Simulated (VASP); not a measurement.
# InSi23O47 (a cell with a defect) in VASP: single point with PBE

Aim: the single point of InSi23O47 (a cell with a defect) with PBE.

Program: VASP 6.6.1. These are calculated values, not measurements. Logs are shortened: lines on timing, memory, paths and dates and some standing lists are left out, and cuts for length are marked.

## 1. The cell of the first run

The cell holds a defect, 71 atoms: a = 10.042 Å, b = 10.042 Å, c = 11.019 Å, α = 90.00°, β = 90.00°, γ = 120.00°.

## 2. Single point, PBE, collinear spin

Input file INCAR:

```
  PREC = Accurate
  ENCUT = 520
  EDIFF = 1E-6
  ISMEAR = -1
  SIGMA = 0.01
  LREAL = Auto
  LASPH = T
  NELM = 200
  ALGO = Normal
  ISIF = 2
  LWAVE = F
  LCHARG = F
  ISPIN = 2
  MAGMOM = 0 0 0.03 0 0 0 0 0.03 0 0 0 0 0 0 0 0 0 0 0 0 0 0 0 0.01 0 0.12 0 0.02 0 0 0.04 0 0.01 0 0.01 0 0 0.04 0 0.02 0 0 0 0 0 0.01 0 0 0 0 0 0 0 0 0 0 0 0 0 0 0 0 0 0 0 0 0.01 0 0 0 0.03
  LORBIT = 11
  NUPDOWN = 1.0
  GGA = PE
  NBANDS = 238
  GGA_COMPAT = F
```

Input file KPOINTS:

```
regular mesh
0
Gamma
  1 1 1
```

Input file POSCAR:

```
InSi23O47
1.0
   10.0416380600      0.0000000000      0.0000000000
   -5.0208190300      8.6963136500      0.0000000000
    0.0000000000      0.0000000000     11.0185484200
Si O In
23 47 1
Direct
   -0.0078319568      0.2330409276      0.1565260626
    0.2627141892      0.2607910767     -0.0033641455
    0.2437669659      0.0120686769      0.3328293220
   -0.0057141098      0.2308149270      0.6797158495
    0.2596942737      0.0033076084      0.8300314752
    0.0112840799      0.7679859845      0.1689940389
    0.2660440734      0.7643090242      0.0052946176
    0.2262724429      0.4741829890      0.3153595980
   -0.0029763935      0.7384042548      0.6688140506
    0.2428758522      0.7421100779      0.4901635673
    0.2174035301      0.4928834415      0.8358444914
    0.5126899652      0.2612872639      0.1678170236
    0.7476739161      0.2528332220     -0.0037001244
    0.7400144922     -0.0057983189      0.3338604016
    0.5335506190      0.2392303318      0.6659658532
    0.7831600732      0.2591360076      0.5008258611
    0.7188532665     -0.0069123542      0.8342703276
    0.5008815403      0.7327008036      0.1683753548
    0.7573409243      0.7613798520     -0.0014929371
    0.7602726996      0.5119802688      0.3423642440
    0.4737707082      0.7370363188      0.6664044773
    0.7475602346      0.7565057178      0.5108095718
    0.7427039889      0.5026886306      0.8371165283
    0.0637947701      0.3869631588      0.2412728881
    0.1229197078      0.2046238293      0.0943012601
    0.2497461747      0.3349209926      0.3609658776
    0.4217793492      0.3057739299      0.0685962407
    0.3945023416      0.1188727824      0.2536938527
    0.0495030211      0.3692922230      0.7805271323
    0.2871609209      0.4124633890      0.9239452069
    0.1344686897      0.1987340923      0.6585229491
    0.2226131383      0.1227727107      0.9009326475
    0.4805604546      0.2859810605      0.5427833842
    0.3956730298      0.0851353838      0.7294925514
    0.0910183953      0.9286500378      0.2484037730
    0.2684055119      0.8867489502      0.4061999666
    0.1424521655      0.7365280575      0.1121740317
    0.2179789432      0.5941394490      0.4117997968
    0.4237121150      0.7895972105      0.0664786297
    0.3717030315      0.5726058420      0.2259572591
    0.1061571533      0.8749089909      0.7611257563
    0.3111977425      0.9203588235      0.9312495266
    0.0935565291      0.6935796296      0.5751221267
    0.1944425117      0.6180707385      0.9130581104
    0.3968327651      0.8052377458      0.5730264786
    0.3387360618      0.5752477660      0.7232125954
    0.6188006565      0.4080008085      0.2520821159
    0.8081518666      0.4132528040      0.4314295149
    0.6174794181      0.2012679246      0.1015075632
    0.7083212438      0.1187863090      0.4026661073
    0.9043628292      0.2687994125      0.0494583296
    0.8736233377      0.0782307340      0.2313078731
    0.5897937641      0.3765010247      0.7665712105
    0.7866253562      0.4198052355      0.9439420333
    0.6746231575      0.2140793300      0.6217153784
    0.6824833126      0.1202979840      0.8924106539
    0.9468886015      0.2829081492      0.5522753786
    0.8496121074      0.0721205588      0.7305011235
    0.5795601551      0.8647175462      0.2726860096
    0.7962478221      0.9117435639      0.4327246946
    0.6291351811      0.7019902048      0.1053296637
    0.7070242961      0.6127868905      0.4221461687
    0.9178597231      0.7919385474      0.0591812075
    0.9087785411      0.6268230677      0.2601867225
    0.5600350438      0.8594725651      0.7744779689
    0.7783980368      0.9186161311      0.9380388057
    0.5932368923      0.7032514288      0.5916645961
    0.7058104425      0.6303453648      0.8938966935
    0.8951877663      0.7967402372      0.5954120044
    0.8863973796      0.5824746213      0.7434560967
    0.2740050684      0.2596522033      0.5181599955
```

Potentials or basis: VASP PAW PBE potentials, release 64 (Si, O, In_d).

Started as:

```console
$ cat potpaw_PBE.64/Si/POTCAR potpaw_PBE.64/O/POTCAR potpaw_PBE.64/In_d/POTCAR > POTCAR
$ mpirun -np 1 vasp_gam > vasp.out
```

OUTCAR:

```text
PREC = Accurate
   ENCUT = 520
   EDIFF = 1E-6
   ISMEAR = -1
   LREAL = Auto
   LASPH = T
   NELM = 200
   ISIF = 2
   ISPIN = 2
   LORBIT = 11
   NUPDOWN = 1.0
   GGA = PE

 ion  position               nearest neighbor table
   1  0.992  0.233  0.157-  51 1.62  25 1.63  52 1.63  24 1.63   8 2.96  13 3.11   2 3.13  14 3.15

   2  0.263  0.261  0.997-  32 1.62  30 1.63  25 1.63  27 1.63   1 3.13  11 3.14  12 3.14
   3  0.244  0.012  0.333-  28 1.61  36 1.62  35 1.62   6 3.00  71 3.11
   4  0.994  0.231  0.680-  31 1.61  58 1.63  29 1.64  57 1.65  11 3.00  16 3.01  17 3.11  71 3.21

   5  0.260  0.003  0.830-  41 1.62  32 1.62  42 1.62  34 1.63   7 3.11
   6  0.011  0.768  0.169-  64 1.62  63 1.62  37 1.63  35 1.65   3 3.00  19 3.14   7 3.15
   7  0.266  0.764  0.005-  42 1.62  39 1.62  44 1.63  37 1.63  18 3.10   5 3.11  11 3.13   6 3.15

   8  0.226  0.474  0.315-  26 1.61  40 1.62  24 1.63  38 1.64   1 2.96  18 3.13  71 3.30
   9  0.997  0.738  0.669-  41 1.62  70 1.62  69 1.63  43 1.63  23 3.09  22 3.13  10 3.14
  10  0.243  0.742  0.490-  43 1.62  38 1.63  45 1.63  36 1.63  21 3.04   9 3.14
  11  0.217  0.493  0.836-  44 1.63  30 1.63  29 1.63  46 1.64   4 3.00  21 3.13   7 3.13   2 3.14

  12  0.513  0.261  0.168-  47 1.61  27 1.62  49 1.62  28 1.63  13 3.06   2 3.14
  13  0.748  0.253  0.996-  51 1.61  56 1.62  54 1.63  49 1.63  17 3.05  12 3.06  23 3.08   1 3.11

  14  0.740  0.994  0.334-  50 1.62  59 1.63  52 1.63  60 1.63  16 3.08  18 3.11  22 3.11   1 3.15

  15  0.534  0.239  0.666-  33 1.61  34 1.63  55 1.63  53 1.63  16 3.02  23 3.07  71 3.17
  16  0.783  0.259  0.501-  48 1.63  50 1.63  55 1.64  57 1.64   4 3.01  15 3.02  14 3.08
  17  0.719  0.993  0.834-  58 1.62  65 1.62  56 1.63  66 1.63  13 3.05   4 3.11  19 3.12  21 3.12
[... 55 lines left out ...]
  69  0.895  0.797  0.595-  22 1.62   9 1.63
  70  0.886  0.582  0.743-   9 1.62  23 1.62
  71  0.274  0.260  0.518-  26 1.95  31 1.97  33 1.97   3 3.11  15 3.17   4 3.21   8 3.30

  LATTYP: Found a hexagonal cell.
 ALAT       =    10.0416380600
 C/A-ratio  =     1.0972859562

  Lattice vectors:

 A1 = (  10.0416380600,   0.0000000000,   0.0000000000)
 A2 = (  -5.0208190300,   8.6963136500,   0.0000000000)
 A3 = (   0.0000000000,   0.0000000000,  11.0185484200)

Analysis of symmetry for initial positions (statically):
=====================================================================
 Subroutine PRICEL returns:
 Original cell was already a primitive cell.

 Routine SETGRP: Setting up the symmetry group for a
 hexagonal supercell.

 Subroutine GETGRP returns: Found  1 space group operations
 (whereof  1 operations were pure point group operations)
 out of a pool of 24 trial point group operations.

The static configuration has the point symmetry C_1 .

Analysis of symmetry for dynamics (positions and initial velocities):
=====================================================================
 Subroutine PRICEL returns:
 Original cell was already a primitive cell.

 Routine SETGRP: Setting up the symmetry group for a
 hexagonal supercell.

 Subroutine GETGRP returns: Found  1 space group operations
 (whereof  1 operations were pure point group operations)
 out of a pool of 24 trial point group operations.

The dynamic configuration has the point symmetry C_1 .

Analysis of structural, dynamic, and magnetic symmetry:
=====================================================================
 Subroutine PRICEL returns:
 Original cell was already a primitive cell.

 Routine SETGRP: Setting up the symmetry group for a
 hexagonal supercell.

 Subroutine GETGRP returns: Found  1 space group operations
 (whereof  1 operations were pure point group operations)
 out of a pool of 24 trial point group operations.

The overall configuration has the point symmetry C_1 .

[... 214 lines left out ...]
   EDIFFG = 0.1E-04   stopping-criterion for IOM
   NSW    =      0    number of steps for IOM
   IBRION =     -1    ionic relax: 0-MD 1-quasi-New 2-CG
   NFREE  =      0    steps in history (QN), initial steepest desc. (CG)
   ISIF   =      2    stress and relaxation
   ISYM   =      2    0-nonsym 1-usesym 2-fastsym
   POTIM  = 0.5000    time-step for ionic-motion
   TEBEG  =    0.0;   TEEND  =   0.0 temperature during run
   PSTRESS=    0.0 pullay stress
   NELECT =     387.0000    total number of electrons
   NUPDOWN=       1.0000    fix difference up-down
   EMIN   =  10.00;   EMAX   =-10.00  energy-range for DOS
   EFERMI =   0.00;   METHOD = LEGACY
   ISMEAR =    -1;   SIGMA  =   0.01  broadening in eV -4-tet -1-fermi 0-gaus
   EFERMI_NEDOS =   21; number of points for ismear=-14 and -15
   IALGO  =     38    algorithm
   IMIX   =      4    mixing-type and parameters
     AMIX     =   0.40;   BMIX     =  1.00
     AMIX_MAG =   1.60;   BMIX_MAG =  1.00
  volume/ion in A,a.u.               =      13.55        91.45
  Fermi-wavevector in a.u.,A,eV,Ry     =   1.208436  2.283614 19.868837  1.460318
  Thomas-Fermi vector in A             =   2.344044
   LORBIT       =     11    0 simple, 1 ext, 2 COOP (PROOUT), +10 PAW based schemes
   GGA     = PE    functional components
   LHFCALC =     F    Hartree Fock is set to
   AEXX    =    0.0000 exact exchange contribution
   IVDW    =     0    specifies the selected vdW correction
   LEPSILON=     F    determine dielectric tensor
   LRPA    =     F    only Hartree local field effects (RPA)
 spin polarized calculation
  energy-cutoff  :      520.00
  volume of cell :      962.20
 maximum number of plane-waves:     12960
 NGX is ok and might be reduce to    80
   NGX = 37   NGY = 37   NGZ = 41

 number of electron     387.0000029 magnetization       0.9999947

 Free energy of the ion-electron system (eV)
  ---------------------------------------------------
  ext. energy  EPLUGINS =         0.00000000
  ---------------------------------------------------
  free energy    TOTEN  =      -550.73365746 eV

  energy without entropy =     -550.73365746  energy(sigma->0) =     -550.73365746

 E-fermi :   1.2101     XC(G=0):  -8.9061

 val. band max:        2.0833886518   @ k =   0.0000   0.0000   0.0000
 cond. band min:       3.5312567566   @ k =   0.0000   0.0000   0.0000
 fundamental gap:      1.4478681048
 Fermi energy:         2.3945240435

 spin component 1

 k-point     1 :       0.0000    0.0000    0.0000
  band No.  band energies     occupation
      1     -18.5510      1.00000
      2     -18.1803      1.00000
      3     -18.1664      1.00000
      4     -18.1129      1.00000
      5     -18.0927      1.00000
      6     -18.0737      1.00000
[... 197 lines left out ...]
    204       9.0525      0.00000
    205       9.1026      0.00000
 Fermi energy:         1.2101360664

 spin component 2

 k-point     1 :       0.0000    0.0000    0.0000
  band No.  band energies     occupation
      1     -18.5419      1.00000
      2     -18.1689      1.00000
      3     -18.1373      1.00000
      4     -18.1054      1.00000
      5     -18.0897      1.00000
      6     -18.0719      1.00000
[... 197 lines left out ...]
    204       9.1060      0.00000
    205       9.1174      0.00000
 [bands above 205 left out]

------------------------ aborting loop because EDIFF is reached ----------------------------------------

  FORCE on cell =-STRESS in cart. coord.  units (eV):
  Direction    XX          YY          ZZ          XY          YZ          ZX
  --------------------------------------------------------------------------------------
  -------------------------------------------------------------------------------------
  Total       10.4872713      3.3634073      9.8676398      1.9595397     -2.0395284      3.8371606
  in kB       17.4626014      5.6004885     16.4308385      3.2628755     -3.3960666      6.3893462
  external PRESSURE =      13.1646428 kB  Pullay stress =       0.0000000 kB

 VOLUME and BASIS-vectors are now :
 -----------------------------------------------------------------------------
  energy-cutoff  :      520.00
  volume of cell :      962.20
      direct lattice vectors                 reciprocal lattice vectors
    10.041638060  0.000000000  0.000000000     0.099585346  0.057495626  0.000000000
    -5.020819030  8.696313650  0.000000000     0.000000000  0.114991253  0.000000000
     0.000000000  0.000000000 11.018548420     0.000000000  0.000000000  0.090756056

 POSITION                                       TOTAL-FORCE (eV/Angst)
 -----------------------------------------------------------------------------------
      8.79294      2.02660      1.72469        -0.010765     -0.000684     -0.041911
      1.32870      2.26792     10.98148         0.017371      0.008018      0.023516
      2.38722      0.10495      3.66730         0.095949     -0.139072      0.078539
      8.82538      2.00724      7.48948        -0.060580     -0.010777      0.018417
      2.59115      0.02876      9.14574        -0.034936      0.018476     -0.008121
     -3.74261      6.67865      1.86207         0.026185     -0.027233     -0.016237
[... 63 lines left out ...]
      5.97638      5.06538      8.19181        -0.017066     -0.001181      0.013851
      1.44779      2.25802      5.70937         0.055721     -0.578730     -0.104645
 -----------------------------------------------------------------------------------
    total drift:                               -0.007957     -0.032379     -0.007909

  FREE ENERGIE OF THE ION-ELECTRON SYSTEM (eV)
  ---------------------------------------------------
  free  energy   TOTEN  =      -550.7336574588 eV

  energy  without entropy=     -550.7336574588  energy(sigma->0) =     -550.73365746

 total charge

# of ion       s       p       d       tot
------------------------------------------
    1        0.639   0.979   0.000   1.618
    2        0.632   0.970   0.000   1.602
    3        0.673   0.928   0.000   1.601
    4        0.649   0.984   0.000   1.633
    5        0.633   0.977   0.000   1.610
    6        0.636   0.973   0.000   1.609
[... 63 lines left out ...]
   70        1.550   3.693   0.000   5.242
   71        0.720   0.739  10.050  11.509
--------------------------------------------------
tot         88.218 196.176  10.050 294.444

 magnetization (x)

# of ion       s       p       d       tot
------------------------------------------
    1        0.000   0.000   0.000   0.000
    2        0.000  -0.000   0.000  -0.000
    3        0.076   0.115   0.000   0.191
    4        0.000   0.000   0.000   0.000
    5       -0.000  -0.000   0.000  -0.000
    6        0.003   0.004   0.000   0.006
[... 63 lines left out ...]
   70        0.000  -0.000   0.000   0.000
   71        0.010   0.028   0.016   0.054
--------------------------------------------------
tot          0.130   0.377   0.016   0.523
```

It took 32 min on 1 thread of Intel Xeon 8259CL, shared host; peak memory 1.4 GiB.

What came out:

| Property | Result |
| --- | --- |
| Free energy | -550.7337 eV |
| Pressure | 1.3 GPa |
| Largest force | 0.591 eV/Å |
| Net moment | 1.00 μB per cell |
| Site moments | Si +0.00, -0.00, +0.19, +0.01 (each value once); O +0.00, +0.04, +0.05, +0.02, -0.00, +0.03 (each value once); In +0.05 μB |
| Valence electrons inside the program's atomic spheres | Si 1.62, 1.60, 1.63, 1.61, 1.64 (each value once); O 5.22, 5.23, 5.13, 5.24, 5.12, 5.21, 5.25, 5.26 (each value once); In 11.51 |

Forces in eV/Å, atoms in the order of the input:
```
Si  -0.011 -0.001 -0.042
Si   0.017  0.008  0.024
Si   0.096 -0.139  0.079
Si  -0.061 -0.011  0.018
Si  -0.035  0.018 -0.008
Si   0.026 -0.027 -0.016
Si   0.007  0.034 -0.021
Si  -0.137  0.160 -0.106
Si  -0.008  0.014  0.009
Si   0.038 -0.055  0.017
Si   0.009  0.010  0.014
Si  -0.016 -0.036  0.035
Si  -0.012  0.000 -0.010
Si  -0.011  0.028 -0.005
Si   0.040 -0.027  0.075
Si   0.016  0.024 -0.013
Si  -0.029 -0.016  0.010
Si  -0.016  0.082 -0.049
Si   0.024  0.025  0.006
Si   0.023 -0.005  0.010
Si   0.030 -0.030  0.018
Si   0.002  0.021  0.005
Si  -0.015  0.010  0.029
O   -0.107  0.091 -0.103
O   -0.004  0.030  0.026
O   -0.163  0.448  0.053
O   -0.007 -0.027  0.016
O   -0.049  0.037  0.008
O    0.002 -0.007  0.001
O   -0.014 -0.005  0.025
O    0.040 -0.061  0.062
O    0.000  0.015  0.005
O    0.067  0.080 -0.070
O   -0.045  0.031 -0.035
O    0.028 -0.097  0.005
O    0.165 -0.179 -0.043
O    0.033  0.012 -0.027
O    0.020 -0.080  0.071
O    0.022  0.091 -0.059
O   -0.129  0.123 -0.086
O   -0.009  0.007 -0.002
O   -0.033  0.009 -0.032
O    0.004  0.015  0.041
O    0.029  0.019  0.003
O    0.044 -0.043  0.043
O    0.011 -0.015  0.026
O    0.009 -0.028  0.027
O   -0.011 -0.007  0.011
O    0.006 -0.012  0.018
O    0.001  0.015  0.028
O   -0.020 -0.071 -0.046
O    0.001  0.063  0.036
O    0.008 -0.010  0.007
O   -0.026 -0.014  0.006
O    0.033  0.016  0.042
O   -0.042 -0.009  0.001
O    0.031 -0.006 -0.004
O   -0.028  0.020  0.007
O    0.026  0.045 -0.035
O   -0.016  0.001  0.002
O   -0.002  0.039 -0.005
O    0.001  0.020 -0.027
O    0.001 -0.018  0.000
O   -0.003 -0.046 -0.035
O    0.015 -0.030  0.036
O    0.003  0.016 -0.001
O    0.054  0.019  0.028
O    0.013  0.017  0.011
O    0.022 -0.021 -0.022
O   -0.017 -0.001  0.014
In   0.056 -0.579 -0.105
```

Stress tensor (GPa, compression positive):
```
 1.75  0.33  0.64
 0.33  0.56 -0.34
 0.64 -0.34  1.64
```

Caveat: the k points lie up to 0.72 Å⁻¹ apart; spin-orbit coupling is left out, which moves the levels of the heavy elements; the total moment is fixed, so each spin has its own Fermi level and the state may be an excited one.
